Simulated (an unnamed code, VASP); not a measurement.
One calculation of SiS3, two programs

```xyz
4
Lattice="0.0000 3.1442 3.1442 3.1442 0.0000 3.1442 3.1442 3.1442 0.0000" Properties=species:S:1:pos:R:3 pbc="T T T"
Si    0.0000    0.0000    0.0000
S     3.1442    3.1442    3.1442
S     1.5721    1.5721    1.5721
S     4.7163    4.7163    4.7163
```

Alike in both runs: functional PBE; k mesh 6 × 6 × 6; occupations gaussian, width 0.1 eV; no spin polarisation.

The unnamed code relaxed the structure, and its values are those at the end. VASP's run is a single point on that final structure, the one shown.

|  | VASP | unnamed code |
| --- | --- | --- |
| version | VASP 6.6.1 | unnamed code |
| potentials or method | VASP PAW PBE potentials, release 64 (Si, S), cutoff 500 eV | scalar-relativistic, plane waves, PAW |
| valence electrons in the cell | 22 | 22 |

```tsv
	VASP	unnamed code	unnamed code less VASP
gap on the k mesh at the Fermi level (eV)	none	none	-
pressure (GPa)	-0.1	0.0	+0.12
```

A gap of «none» marks a metal or a gap that the smearing closes. With one functional, cell and mesh, what is left measures potentials, basis and numerics.
